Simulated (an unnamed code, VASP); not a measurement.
W: VASP beside the unnamed code

```
W
1.0
    -1.96756    1.96778    1.37915
     1.96778   -1.96756    1.37915
     3.27067    3.27067   -1.37875
W
2
Direct
  0.00004 0.99996 0.00000
  0.74996 0.25004 0.50000
```

Alike in both runs: task single point; functional BLYP; k mesh 15 × 15 × 8; occupations fermi-dirac, width 0.1 eV; no spin polarisation.

|  | VASP | unnamed code |
| --- | --- | --- |
| version | VASP 6.6.1 | unnamed code |
| potentials or method | VASP PAW PBE potentials, release 64 (W_sv) | plane waves (420 eV) with PAW, scalar-relativistic |
| plane-wave cutoff (eV) | 520 | 420 |
| valence electrons in the cell | 28 | 28 |

```csv
,VASP,unnamed code,unnamed code less VASP
pressure (GPa),-8.2,-9.4,-1.20
"traceless stress, the component that is largest in VASP (GPa)",-0.65,-0.75,-0.106
```

VASP's potentials were made for PBE, not for BLYP. The functional is the same, so the differences come from potentials, cutoffs and numerics.

Neither program's run includes spin-orbit coupling.

How long it took:

|  | VASP | unnamed code |
| --- | --- | --- |
| wall time | not given | 6.1 s |
| run on | 1 core | 2 threads |
| processor | AMD EPYC 7R13 (Zen 3) | Intel Xeon 6975P-C (Granite Rapids) |
| launch command | `mpirun -np 1 vasp_std > vasp.out` | `dft run input.yaml --threads 2 --pin off --max-ram 5120MiB --backend cpu --events-out ev --progress --plain --runs-dir out` |

Each run was timed once on a host shared with other jobs, which can slow it. A run may also have computed things that aren't shown. The unnamed code was a development build.
